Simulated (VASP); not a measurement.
Wanted: the native input for a VASP 6.6.1 run.

* Task: single point
* Functional: r2SCAN
* Dispersion: rVV10
* Potentials or basis: VASP PAW PBE potentials, release 64 (C)
* Cutoff: 660 eV
* k mesh: 12 × 12 × 12
* Occupations: gaussian, width 0.02 eV
* Spin: no spin polarisation
* Dipole correction: no
* Further INCAR settings: ALGO = Normal; EDIFF = 1e-06; NBANDS = 11

Crystal: C.

```xyz
2
Lattice="0.0000 1.7789 1.7789 1.7789 0.0000 1.7789 1.7789 1.7789 0.0000" Properties=species:S:1:pos:R:3 pbc="T T T"
C     0.0000    0.0000    0.0000
C     0.8895    0.8895    0.8895
```

One way to write it, as run:

POSCAR

```
C
1.0
    0.0000000000      1.7789244151      1.7789244151
    1.7789244151      0.0000000000      1.7789244151
    1.7789244151      1.7789244151      0.0000000000
C
2
Direct
    0.0000000000      0.0000000000      0.0000000000
    0.2500000000      0.2500000000      0.2500000000
```

INCAR.step1

```
ALGO = Normal
EDIFF = 1E-5
ENCUT = 660
GGA = PE
GGA_COMPAT = False
ISMEAR = 0
LASPH = True
LCHARG = False
LREAL = False
LWAVE = True
NBANDS = 11
NELM = 120
PREC = Accurate
SIGMA = 0.02
```

INCAR.step2

```
ALGO = Normal
BPARAM = 11.95
CPARAM = 0.0093
EDIFF = 1E-6
ENCUT = 660
GGA_COMPAT = False
ISIF = 2
ISMEAR = 0
ISTART = 1
IVDW_NL = 2
LASPH = True
LCHARG = True
LELF = True
LMIXTAU = True
LREAL = False
LUSE_VDW = True
LVHAR = True
LWAVE = False
METAGGA = R2SCAN
NBANDS = 11
NELM = 120
PREC = Accurate
SIGMA = 0.02
```

KPOINTS

```
k-points
0
Gamma
  12 12 12
```

Potentials or basis: VASP PAW PBE potentials, release 64 (C).

Launch:

```sh
$ cat potpaw_PBE.64/C/POTCAR > POTCAR
$ cp INCAR.step1 INCAR
$ mpirun -np 1 vasp_std > vasp.out
$ cp INCAR.step2 INCAR
$ mpirun -np 1 vasp_std > vasp.out
```

It gave:

| Item | Value |
| --- | --- |
| Pressure | 0.2 GPa |
| Band gap on the k mesh | 4.33 eV (least direct gap 5.85 eV) |

Caveat: the PAW data sets were made with another functional, which shifts forces and pressure a little.

Run time: 83 s on 1 thread of Intel(R) Xeon(R) Processor (Emerald Rapids), on a shared host, peak memory 0.21 GiB.
